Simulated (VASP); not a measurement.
# Os (Fm-3m) in VASP: single point with PBEsol

Aim: the single point of Os with PBEsol.

Program: VASP 6.6.1. These are calculated values, not measurements. Logs are shortened: lines on timing, memory, paths and dates and some standing lists are left out, and cuts for length are marked.

### Step 1. The cell of the first run

It takes space group Fm-3m (No. 225, cubic). The conventional cell has a = 3.820 Å, b = 3.820 Å, c = 3.820 Å, α = 90.00°, β = 90.00°, γ = 90.00°. Within 3.6 Å of Os (site symmetry m-3m) lie 12 Os at 2.70 Å.

This isn't the form of Os at room conditions, which is hcp.

### Step 2. Single point, PBEsol

File INCAR:

```
PREC     = Accurate       # precision mode
ENCUT    = 600            # plane-wave cutoff, eV
EDIFF    = 1E-6           # SCF threshold, eV
ISMEAR   = 0              # smearing method
SIGMA    = 0.1            # smearing width, eV
LREAL    = F              # projectors in reciprocal space
LASPH    = T              # aspherical terms in the spheres
NELM     = 120            # most SCF steps
ALGO     = Normal         # electronic algorithm
ISIF     = 2              # what is computed and relaxed
LWAVE    = F              # write WAVECAR
LCHARG   = F              # write CHGCAR
GGA      = PS             # functional
NBANDS   = 10             # bands
GGA_COMPAT= F
```

File KPOINTS:

```
Automatic mesh
0
Gamma
  28 28 28
```

File POSCAR:

```
Os
1.0
    0.0000000000      1.9102056067      1.9102056067
    1.9102056067      0.0000000000      1.9102056067
    1.9102056067      1.9102056067      0.0000000000
Os
1
Direct
    0.0000000000      0.0000000000      0.0000000000
```

Potentials or basis: VASP PAW PBE potentials, release 64 (Os).

Run with:

```console
$ cat potpaw_PBE.64/Os/POTCAR > POTCAR
$ mpirun -np 1 vasp_std > vasp.out
```

OUTCAR:

```text
PREC = Accurate
   ENCUT = 600
   EDIFF = 1E-6
   ISMEAR = 0
   LREAL = F
   LASPH = T
   NELM = 120
   ISIF = 2
   GGA = PS

 ion  position               nearest neighbor table
   1  0.000  0.000  0.000-

  LATTYP: Found a face centered cubic cell.
 ALAT       =     3.8204112134

  Lattice vectors:

 A1 = (   0.0000000000,   1.9102056067,   1.9102056067)
 A2 = (   1.9102056067,   0.0000000000,   1.9102056067)
 A3 = (   1.9102056067,   1.9102056067,   0.0000000000)

Analysis of symmetry for initial positions (statically):
=====================================================================
 Subroutine PRICEL returns:
 Original cell was already a primitive cell.

 Routine SETGRP: Setting up the symmetry group for a
 face centered cubic supercell.

 Subroutine GETGRP returns: Found 48 space group operations
 (whereof 48 operations were pure point group operations)
 out of a pool of 48 trial point group operations.

The static configuration has the point symmetry O_h .

Analysis of symmetry for dynamics (positions and initial velocities):
=====================================================================
 Subroutine PRICEL returns:
 Original cell was already a primitive cell.

 Routine SETGRP: Setting up the symmetry group for a
 face centered cubic supercell.

 Subroutine GETGRP returns: Found 48 space group operations
 (whereof 48 operations were pure point group operations)
 out of a pool of 48 trial point group operations.

The dynamic configuration has the point symmetry O_h .

 Subroutine INISYM returns: Found 48 space group operations
 (whereof 48 operations are pure point group operations),
 and found     1 'primitive' translations

----------------------------------------------------------------------------------------

                                     Primitive cell

  volume of cell :      13.9402

  direct lattice vectors                    reciprocal lattice vectors
     0.000000000  1.910205607  1.910205607    -0.261751928  0.261751928  0.261751928
     1.910205607  0.000000000  1.910205607     0.261751928 -0.261751928  0.261751928
     1.910205607  1.910205607  0.000000000     0.261751928  0.261751928 -0.261751928

  length of vectors
     2.701438676  2.701438676  2.701438676     0.453367638  0.453367638  0.453367638

  position of ions in fractional coordinates (direct lattice)
     0.000000000  0.000000000  0.000000000

  ion indices of the primitive-cell ions
   primitive index   ion index
                 1           1

----------------------------------------------------------------------------------------

 KPOINTS: Automatic mesh

Automatic generation of k-mesh.
 Grid dimensions read from file:
 generate k-points for:   28   28   28

 Generating k-lattice:

  Cartesian coordinates                     Fractional coordinates (reciprocal lattice)
    -0.009348283  0.009348283  0.009348283     0.035714286  0.000000000  0.000000000
     0.009348283 -0.009348283  0.009348283     0.000000000  0.035714286  0.000000000
     0.009348283  0.009348283 -0.009348283     0.000000000  0.000000000  0.035714286

  Length of vectors
     0.016191701  0.016191701  0.016191701

  Shift w.r.t. Gamma in fractional coordinates (k-lattice)
     0.000000000  0.000000000  0.000000000

 Subroutine IBZKPT returns following result:
 ===========================================

 Found    624 irreducible k-points:

 Following reciprocal coordinates:
            Coordinates               Weight
  0.000000  0.000000  0.000000      1.000000
  0.035714  0.000000  0.000000      8.000000
  0.071429  0.000000  0.000000      8.000000
  0.107143  0.000000  0.000000      8.000000
  0.142857  0.000000  0.000000      8.000000
  0.178571  0.000000  0.000000      8.000000
[... 16 lines left out ...]
  0.285714  0.035714  0.000000     24.000000
  0.321429  0.035714  0.000000     24.000000
 [... further k-points ...]
   k-points           NKPTS =    624   k-points in BZ     NKDIM =    624   number of bands    NBANDS=     10
   number of dos      NEDOS =    301   number of ions     NIONS =      1
   total plane-waves  NPLWV =  13824
   dimension x,y,z NGX =    24 NGY =   24 NGZ =   24
   dimension x,y,z NGXF=    48 NGYF=   48 NGZF=   48
   ions per type =               1
   NGX,Y,Z   is equivalent  to a cutoff of  14.77, 14.77, 14.77 a.u.
   NGXF,Y,Z  is equivalent  to a cutoff of  29.54, 29.54, 29.54 a.u.
 SYSTEM =  unknown system
   PREC   = accura    normal or accurate (medium, high low for compatibility)
   ISTART =      0    job   : 0-new  1-cont  2-samecut
   ICHARG =      2    charge: 1-file 2-atom 10-const
   ISPIN  =      1    spin polarized calculation?
   LNONCOLLINEAR =      F non collinear calculations
   LSORBIT =      F    spin-orbit coupling
   LASPH  =      T    aspherical Exc in radial PAW
   ENCUT  =  600.0 eV  44.10 Ry    6.64 a.u.   5.40  5.40  5.40*2*pi/ulx,y,z
   NELM   =    120;   NELMIN=  2; NELMDL= -5     # of ELM steps
   EDIFF  = 0.1E-05   stopping-criterion for ELM
   LREAL  =      F    real-space projection
   EDIFFG = 0.1E-04   stopping-criterion for IOM
   NSW    =      0    number of steps for IOM
   IBRION =     -1    ionic relax: 0-MD 1-quasi-New 2-CG
   NFREE  =      0    steps in history (QN), initial steepest desc. (CG)
   ISIF   =      2    stress and relaxation
   ISYM   =      2    0-nonsym 1-usesym 2-fastsym
   POTIM  = 0.5000    time-step for ionic-motion
   TEBEG  =    0.0;   TEEND  =   0.0 temperature during run
   PSTRESS=    0.0 pullay stress
   NELECT =       8.0000    total number of electrons
   NUPDOWN=      -1.0000    fix difference up-down
   EMIN   =  10.00;   EMAX   =-10.00  energy-range for DOS
   EFERMI =   0.00;   METHOD = LEGACY
   ISMEAR =     0;   SIGMA  =   0.10  broadening in eV -4-tet -1-fermi 0-gaus
   EFERMI_NEDOS =   21; number of points for ismear=-14 and -15
   IALGO  =     38    algorithm
   IMIX   =      4    mixing-type and parameters
     AMIX     =   0.40;   BMIX     =  1.00
     AMIX_MAG =   1.60;   BMIX_MAG =  1.00
  volume/ion in A,a.u.               =      13.94        94.07
  Fermi-wavevector in a.u.,A,eV,Ry     =   1.360446  2.570871 25.181852  1.850814
  Thomas-Fermi vector in A             =   2.487108
   LORBIT       =      0    0 simple, 1 ext, 2 COOP (PROOUT), +10 PAW based schemes
   GGA     = PS    functional components
   LHFCALC =     F    Hartree Fock is set to
   AEXX    =    0.0000 exact exchange contribution
   IVDW    =     0    specifies the selected vdW correction
   LEPSILON=     F    determine dielectric tensor
   LRPA    =     F    only Hartree local field effects (RPA)
 non-spin polarized calculation
 Gauss-broadening in eV      SIGMA  =   0.10
  energy-cutoff  :      600.00
  volume of cell :       13.94
 maximum number of plane-waves:       487
 NGX is ok and might be reduce to    24

 number of electron       8.0000000 magnetization

 Free energy of the ion-electron system (eV)
  ---------------------------------------------------
  ext. energy  EPLUGINS =         0.00000000
  ---------------------------------------------------
  free energy    TOTEN  =       -12.10355535 eV

  energy without entropy =      -12.09979288  energy(sigma->0) =      -12.10167411

 E-fermi :   9.2251     XC(G=0): -14.1720

 val. band max:        9.2246473087   @ k =  -0.4286   0.3214   0.0000
 cond. band min:       9.2256837799   @ k =   0.3571   0.2857   0.0357
 fundamental gap:      0.0010364712
 Fermi energy:         9.2250552882

 k-point     1 :       0.0000    0.0000    0.0000
  band No.  band energies     occupation
      1      -1.6693      2.00000
      2       6.2081      2.00000
      3       6.2081      2.00000
      4       6.2081      2.00000
      5       9.2959      0.31670
      6       9.2959      0.31670
      7      23.5069      0.00000
      8      29.3309      0.00000
      9      29.3309      0.00000
     10      29.3309      0.00000

 k-point     2 :       0.0357    0.0000    0.0000
  band No.  band energies     occupation
      1      -1.6087      2.00000
      2       6.1700      2.00000
      3       6.2364      2.00000
      4       6.2364      2.00000
      5       9.2744      0.48486
      6       9.2744      0.48486
      7      23.6215      0.00000
      8      28.9789      0.00000
      9      29.4387      0.00000
     10      29.4387      0.00000

 k-point     3 :       0.0714    0.0000    0.0000
  band No.  band energies     occupation
      1      -1.4295      2.00000
      2       6.0627      2.00000
      3       6.3169      2.00000
      4       6.3169      2.00000
      5       9.2170      1.09115
      6       9.2170      1.09115
      7      23.9542      0.00000
      8      28.1755      0.00000
      9      29.7582      0.00000
     10      29.7582      0.00000

 k-point     4 :       0.1071    0.0000    0.0000
  band No.  band energies     occupation
      1      -1.1402      2.00000
      2       5.9062      2.00000
      3       6.4363      2.00000
      4       6.4363      2.00000
      5       9.1435      1.75099
      6       9.1435      1.75099
      7      24.4663      0.00000
      8      27.2389      0.00000
      9      30.2779      0.00000
     10      30.2779      0.00000

 k-point     5 :       0.1429    0.0000    0.0000
  band No.  band energies     occupation
      1      -0.7562      2.00000
      2       5.7307      2.00000
      3       6.5690      2.00000
      4       6.5690      2.00000
      5       9.0886      1.94629
      6       9.0886      1.94629
      7      25.0426      0.00000
      8      26.3672      0.00000
      9      30.9803      0.00000
     10      30.9803      0.00000

 k-point     6 :       0.1786    0.0000    0.0000
  band No.  band energies     occupation
      1      -0.3027      2.00000
      2       5.5759      2.00000
      3       6.6771      2.00000
      4       6.6771      2.00000
      5       9.0989      1.92570
      6       9.0989      1.92570
      7      25.0093      0.00000
      8      26.1941      0.00000
      9      31.8424      0.00000
     10      31.8424      0.00000
[... 183 lines left out ...]
 k-point    21 :       0.2143    0.0357    0.0000
  band No.  band energies     occupation
      1       0.0701      2.00000
      2       5.4459      2.00000
      3       6.7327      2.00000
      4       6.7641      2.00000
      5       8.8959      2.00000
      6       9.4343      0.00308
      7      24.6002      0.00000
      8      26.5979      0.00000
      9      31.9691      0.00000
     10      32.7491      0.00000

 k-point    22 :       0.2500    0.0357    0.0000
  band No.  band energies     occupation
      1       0.5469      2.00000
      2       5.4350      2.00000
      3       6.7032      2.00000
      4       6.7587      2.00000
      5       9.1106      1.89454
      6       9.6578      0.00000
      7      23.7740      0.00000
      8      26.9605      0.00000
      9      32.8232      0.00000
     10      33.4568      0.00000

 k-point    23 :       0.2857    0.0357    0.0000
  band No.  band energies     occupation
      1       0.9608      2.00000
      2       5.5887      2.00000
      3       6.6008      2.00000
      4       6.6867      2.00000
      5       9.4595      0.00091
      6       9.9823      0.00000
      7      22.9497      0.00000
      8      26.7682      0.00000
      9      33.3438      0.00000
     10      33.5724      0.00000

 k-point    24 :       0.3214    0.0357    0.0000
  band No.  band energies     occupation
      1       1.2605      2.00000
      2       5.9484      2.00000
      3       6.4613      2.00000
      4       6.5724      2.00000
      5       9.9003      0.00000
      6      10.3733      0.00000
      7      22.1174      0.00000
      8      26.0367      0.00000
      9      32.8434      0.00000
     10      33.6860      0.00000

 [... further k-points ...]
[... 5 lines left out ...]
  --------------------------------------------------------------------------------------
  -------------------------------------------------------------------------------------
  Total        0.0586699      0.0586699      0.0586699      0.0000000     -0.0000000      0.0000000
  in kB        6.7430361      6.7430361      6.7430361      0.0000000     -0.0000000      0.0000000
  external PRESSURE =       6.7430361 kB  Pullay stress =       0.0000000 kB

 VOLUME and BASIS-vectors are now :
 -----------------------------------------------------------------------------
  energy-cutoff  :      600.00
  volume of cell :       13.94
      direct lattice vectors                 reciprocal lattice vectors
     0.000000000  1.910205607  1.910205607    -0.261751928  0.261751928  0.261751928
     1.910205607  0.000000000  1.910205607     0.261751928 -0.261751928  0.261751928
     1.910205607  1.910205607  0.000000000     0.261751928  0.261751928 -0.261751928

 POSITION                                       TOTAL-FORCE (eV/Angst)
 -----------------------------------------------------------------------------------
      0.00000      0.00000      0.00000         0.000000      0.000000      0.000000
 -----------------------------------------------------------------------------------
    total drift:                                0.000000     -0.000000      0.000000

  FREE ENERGIE OF THE ION-ELECTRON SYSTEM (eV)
  ---------------------------------------------------
  free  energy   TOTEN  =       -12.1035553462 eV

  energy  without entropy=      -12.0997928833  energy(sigma->0) =      -12.10167411
```

It took 79 s on 1 thread of Intel Xeon 8481C, shared host; peak memory 0.24 GiB.

Results:

| Property | Result |
| --- | --- |
| Free energy | -12.1036 eV |
| Pressure | 0.7 GPa |
| Band gap on the k mesh | zero (bands 4 and 5 overlap by 4.03 eV) |

Caveat: the PAW data sets were made with another functional, which shifts forces and pressure a little; spin-orbit coupling is left out, which moves the levels of the heavy elements.
